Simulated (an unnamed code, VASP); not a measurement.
## One calculation of SiF, two programs

```xyz
2
Lattice="3.0372 0.0000 0.0000 0.0000 3.0372 0.0000 0.0000 0.0000 3.0372" Properties=species:S:1:pos:R:3 pbc="T T T"
Si    1.5186    1.5186    1.5186
F     0.0000    0.0000    0.0000
```

Change from the starting cell: species swapped into the YMg type (Pm-3m, No. 221).

Alike in both runs: functional PBE; k mesh 6 × 6 × 6; occupations gaussian, width 0.1 eV; collinear spin.

The unnamed code relaxed the structure, and its values are those at the end. VASP's run is a single point on that final structure, the one shown.

|  | VASP | unnamed code |
| --- | --- | --- |
| version | VASP 6.6.1 | unnamed code |
| potentials or method | VASP PAW PBE potentials, release 64 (Si, F), cutoff 600 eV | scalar-relativistic, plane waves, PAW |
| valence electrons in the cell | 11 | 11 |

The unnamed code gave:

| Item | Value |
| --- | --- |
| gap on the k mesh at the Fermi level (eV) | none |
| pressure (GPa) | 0.0 |
| net moment per atom (μB) | 0.27 |
| size of the moment on the site where the two differ most (μB) | 0.23 |

Q: Estimate VASP's values.

A: gap on the k mesh at the Fermi level (eV): none; pressure (GPa): -0.7; net moment per atom (μB): 0.01; size of the moment on the site where the two differ most (μB): 0.00.

The net moments are unlike, so the other rows may belong to different states. Site moments also hang on the region over which each program counts them. A gap of «none» marks a metal or a gap that the smearing closes.

Run times:

- unnamed code: 8 s of wall time on 1 thread of an Arm Neoverse V2, started by `dft run input.yaml --threads 1 --pin off --max-ram 2560MiB --backend cpu --events-out ev --progress --plain --runs-dir out`.

Each run was timed once on a shared host, so it is rough. The unnamed code's time covers its whole relaxation, of 7 steps. The unnamed code was a development build.
